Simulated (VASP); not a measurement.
Wanted: the native input for a VASP 6.6.1 run.

* Task: single point
* Functional: r2SCAN
* Potentials or basis: VASP PAW PBE potentials, release 64 (Al, O, N)
* Cutoff: 520 eV
* k mesh: 1 × 1 × 1, shifted
* Occupations: fermi-dirac, width 0.01 eV
* Spin: collinear spin
* Fixed moment: 2 μB
* Dipole correction: no
* Further INCAR settings: LREAL = Auto; ALGO = Normal; EDIFF = 1e-06; NBANDS = 88

Al15N15O (a cell with a defect):

```
Al O N
1.0
     6.25951    0.00000    0.00000
    -3.12976    5.42090    0.00000
     0.00000    0.00000   10.03481
Al O N
15 1 15
Direct
  0.33391 0.16830 0.25178
  0.33700 0.16626 0.75111
  0.16732 0.33564 0.00042
  0.33949 0.66963 0.25193
  0.17148 0.83543 0.49813
  0.33856 0.67581 0.74794
  0.16749 0.83460 0.00138
  0.83198 0.16239 0.25112
  0.66668 0.33123 0.49814
  0.82800 0.16503 0.74792
  0.66784 0.33550 0.00126
  0.83565 0.66681 0.24887
  0.67233 0.82804 0.50264
  0.83625 0.66735 0.74992
  0.66928 0.83366 0.99856
  0.34210 0.16056 0.43551
  0.16870 0.33298 0.19196
  0.33339 0.16902 0.94101
  0.16914 0.33533 0.71316
  0.36048 0.70747 0.43553
  0.17058 0.83462 0.19028
  0.33380 0.67067 0.93948
  0.17019 0.83721 0.68756
  0.79186 0.13943 0.43474
  0.66754 0.33206 0.19006
  0.83207 0.16942 0.93935
  0.66632 0.33311 0.68745
  0.83745 0.66488 0.43911
  0.67128 0.83026 0.18590
  0.83504 0.66802 0.93888
  0.67137 0.83235 0.69231
```

The input as run:

POSCAR

```
Al15N15O
1.0
    6.2595139128      0.0000000578      0.0000000000
   -3.1297570064      5.4208980350      0.0000000000
    0.0000000000      0.0000000000     10.0348065929
Al O N
15 1 15
Direct
    0.3339123795      0.1683018025      0.2517760681
    0.3369962463      0.1662624925      0.7511146112
    0.1673217804      0.3356418593      1.0004185739
    0.3394946221      0.6696261860      0.2519266031
    0.1714819036      0.8354260705      0.4981343096
    0.3385648692      0.6758112882      0.7479443652
    0.1674906643      0.8345954502      1.0013803480
    0.8319788318      0.1623902215      0.2511249460
    0.6666813861      0.3312279981      0.4981366181
    0.8279957865      0.1650328994      0.7479241860
    0.6678430960      0.3355040973      1.0012595438
    0.8356523273      0.6668119480      0.2488670953
    0.6723335759      0.8280449870      0.5026429229
    0.8362514021      0.6673505895      0.7499191331
    0.6692843362      0.8336600688      0.9985635055
    0.3421019599      0.1605606561      0.4355078944
    0.1686986783      0.3329767961      0.1919601994
    0.3333924827      0.1690216681      0.9410079291
    0.1691380412      0.3353294900      0.7131641158
    0.3604773803      0.7074748613      0.4355281913
    0.1705840326      0.8346176374      0.1902835406
    0.3338025482      0.6706717128      0.9394790556
    0.1701864340      0.8372068043      0.6875606985
    0.7918554252      0.1394290798      0.4347417453
    0.6675407753      0.3320620738      0.1900639439
    0.8320667495      0.1694248868      0.9393481078
    0.6663166272      0.3331140239      0.6874519800
    0.8374463252      0.6648825438      0.4391098873
    0.6712807745      0.8302606496      0.1859020815
    0.8350366376      0.6680176348      0.9388764105
    0.6713684472      0.8323485134      0.6923063341
```

INCAR.step1

```
SYSTEM = Al15N15O
ALGO = Normal
EDIFF = 1E-4
ENCUT = 520
GGA = PE
ISMEAR = -1
ISPIN = 2
LASPH = .True.
LCHARG = .False.
LREAL = Auto
LWAVE = .True.
MAGMOM = 0 0 0 0 0 0 0 0 0 0 0 0 0 0 0 0.02 0.03 0.04 0.63 0.35 0.01 0.05 0 0.38 0.01 0.06 0 0.01 0 0 0
NBANDS = 88
NELM = 150
NUPDOWN = 2.0
PREC = Accurate
SIGMA = 0.01
```

INCAR.step2

```
SYSTEM = Al15N15O
ALGO = Normal
EDIFF = 1E-6
ENCUT = 520
ISIF = 2
ISMEAR = -1
ISPIN = 2
ISTART = 1
LASPH = .True.
LCHARG = .False.
LMIXTAU = .True.
LORBIT = 11
LREAL = Auto
LWAVE = .False.
MAGMOM = 0 0 0 0 0 0 0 0 0 0 0 0 0 0 0 0.02 0.03 0.04 0.63 0.35 0.01 0.05 0 0.38 0.01 0.06 0 0.01 0 0 0
METAGGA = R2SCAN
NBANDS = 88
NELM = 150
NUPDOWN = 2.0
PREC = Accurate
SIGMA = 0.01
```

KPOINTS

```
Automatic mesh
0
Gamma
  1 1 1
  0.25 0.25 0.25
```

Potentials or basis: VASP PAW PBE potentials, release 64 (Al, O, N).

The run is started by

```sh
$ cat potpaw_PBE.64/Al/POTCAR potpaw_PBE.64/O/POTCAR potpaw_PBE.64/N/POTCAR > POTCAR
$ cp INCAR.step1 INCAR
$ mpirun -np 1 vasp_std > vasp.out
$ cp INCAR.step2 INCAR
$ mpirun -np 1 vasp_std > vasp.out
```

It gave:

```json
{
 "Pressure": "-4.2 GPa",
 "Largest force": "0.507 eV/Å",
 "Net moment": "2.00 μB per cell",
 "Site moments": "Al -0.00, -0.01, +0.00 (each value once); O +0.02; N +0.01, +0.04, +0.54, +0.35, -0.00, +0.37, +0.00 (each value once) μB",
 "Valence electrons inside the program's atomic spheres": "Al 0.79, 0.82, 0.80, 0.81, 0.84 (each value once); O 5.14; N 3.86, 3.87, 3.75, 3.81, 3.88, 3.89 (each value once)"
}
```

Caveat: the k points lie up to 0.58 Å⁻¹ apart; the PAW data sets were made with another functional, which shifts forces and pressure a little; the total moment is fixed, so each spin has its own Fermi level and the state may be an excited one.

Run time: 26 min on 1 thread of AMD EPYC 9R45 96-Core Processor (Zen 5), with other jobs on the host, peak memory 0.78 GiB.
